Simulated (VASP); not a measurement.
Wanted: the native input for a VASP 6.6.1 run.

```
Task                   : single point
Functional             : PBE
Potentials or basis    : VASP PAW PBE potentials, release 64 (Li_sv)
Cutoff                 : 520 eV
k mesh                 : 14 × 14 × 14, shifted
Occupations            : fermi-dirac, width 0.03 eV
Spin                   : no spin polarisation
Dipole correction      : no
Further INCAR settings : ALGO = Normal; EDIFF = 1e-06; NBANDS = 8
```

The structure of Li lies in POSCAR:

```
Li
1.0
   -1.7403602788      1.7403602788      1.7403602788
    1.7403602788     -1.7403602788      1.7403602788
    1.7403602788      1.7403602788     -1.7403602788
Li
1
Direct
    0.0000000000      0.0000000000      0.0000000000
```

These files were run (other wordings do the same):

INCAR

```
SYSTEM = Li
PREC = Accurate
ENCUT = 520
EDIFF = 1E-6
ISMEAR = -1
SIGMA = 0.03
LREAL = .False.
LASPH = .True.
NELM = 80
ALGO = Normal
ISIF = 2
LWAVE = .False.
LCHARG = .False.
GGA = PE
NBANDS = 8
```

KPOINTS

```
Automatic mesh
0
Gamma
  14 14 14
  0.5 0.5 0.5
```

Potentials or basis: VASP PAW PBE potentials, release 64 (Li_sv).

The run is started by

```bash
$ cat potpaw_PBE.64/Li_sv/POTCAR > POTCAR
$ mpirun -np 1 vasp_std > vasp.out
```

Results of the run:

| Item | Value |
| --- | --- |
| Band gap on the k mesh | zero (an odd number of electrons rules out a gap without spin polarisation) |

Wall time 18 s on 1 thread of Intel Xeon 8259CL (shared host), peak memory 0.13 GiB.
